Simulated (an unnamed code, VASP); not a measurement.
# TlCl in VASP and in the unnamed code

```
Tl Cl
1.0
     3.83736    0.00000    0.00000
     0.00000    3.83736    0.00000
     0.00000    0.00000    3.83736
Tl Cl
1 1
Cartesian
  0.0000 0.0000 0.0000
  1.9187 1.9187 1.9187
```

Alike in both runs: task single point; functional PBE; k mesh 7 × 7 × 7; no spin polarisation.

|  | VASP | unnamed code |
| --- | --- | --- |
| version | VASP 6.6.1 | unnamed code |
| potentials or method | VASP PAW PBE potentials, release 64 (Tl_d, Cl), cutoff 500 eV | PAW plane waves |
| occupations | fermi-dirac, width 0.1 eV | fermi-dirac |
| valence electrons in the cell | 20 | 20 |

```tsv
	VASP	unnamed code	unnamed code less VASP
pressure (GPa)	1.1	1.2	+0.07
```

Spin-orbit coupling is off throughout.
